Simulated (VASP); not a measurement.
Runs of VASP 6.6.1 on BP. The structure is that of space group F-43m (No. 216), or close to it. The cells are those of the table. 

```tsv
cell	gap on the mesh (eV)	pressure (GPa)	largest force (eV/Å)
a = 3.209, b = 3.229 Å, angles 59.8, 59.6, 59.8°, 2 atoms	1.21	0.9	(b)
a = 3.209, b = 3.177 Å, angles 60.3, 60.7, 60.3°, 2 atoms	1.19	1.0	0.15
a = 3.209, b = 3.233 Å, angles 59.8, 59.5, 59.8°, 2 atoms	1.20	0.9	(c)
a = 3.209, b = 3.193 Å, angles 60.2, 60.3, 60.2°, 2 atoms	1.22	0.9	0.07
a = 3.209, b = 3.237 Å, angles 59.7, 59.4, 59.7°, 2 atoms	1.20	1.0	0.13
a = 3.209, b = 3.213 Å, angles 60.0°, 2 atoms	(a)	0.9	0.02
a = 3.209, b = 3.217 Å, angles 59.9, 59.8, 59.9°, 2 atoms	1.23	0.9	0.04
a = 3.209, b = 3.221 Å, angles 59.9, 59.8, 59.9°, 2 atoms	1.23	0.9	0.05
```

Alike in all rows: task single point; level PBE; potentials or basis VASP PAW PBE potentials, release 64 (B, P); no spin polarisation; k mesh 10 × 10 × 10; cutoff (eV) 520; smearing gaussian 0.05 eV.

Estimate the missing entries.

(a) 1.24; (b) 0.09; (c) 0.11.

A k mesh can miss the band edges.

Time and hardware: 8 timed runs behind this (PBE single point; inputs of 2 atoms) took 70 to 88 s of wall time each (median 80 s), on one MPI rank of AMD EPYC 7R13. Launch command: `mpirun -np 1 vasp_std > vasp.out`. The hosts were shared with other jobs, which can slow a run.
